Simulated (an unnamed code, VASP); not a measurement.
**One calculation of Ca3P2, two programs**

```xyz
5
Lattice="5.3768 -0.5754 -0.5754 -0.5754 5.3768 -0.5754 -0.5754 -0.5754 5.3768" Properties=species:S:1:pos:R:3 pbc="T T T"
Ca   -0.5754    2.4007    2.4007
Ca    2.4007   -0.5754    2.4007
Ca    2.4007    2.4007   -0.5754
P     0.0000    0.0000    0.0000
P     2.1130    2.1130    2.1130
```

Alike in both runs: task single point; functional LDA; k mesh 8 × 8 × 8; occupations gaussian, width 0.03 eV; no spin polarisation.

```csv
,VASP,unnamed code
version,VASP 6.6.1,unnamed code
potentials or method,"VASP PAW LDA potentials, release 64 (Ca_sv, P)","scalar-relativistic, plane waves, PAW"
plane-wave cutoff (eV),520,420
valence electrons in the cell,40,40
```

VASP gave:

| Item | Value |
| --- | --- |
| gap on the k mesh at the Fermi level (eV) | none |
| pressure (GPa) | -2.8 |
| traceless stress, the component that is largest in VASP (GPa) | 3.24 |

**Question.** Estimate the unnamed code's values.

**Answer.** gap on the k mesh at the Fermi level (eV): none; pressure (GPa): -2.9; traceless stress, the component that is largest in VASP (GPa): 3.26.

LDA's correlation is that of Perdew and Zunger in VASP and of Perdew and Wang (1992) in the unnamed code. A gap of «none» marks a metal or a gap that the smearing closes.
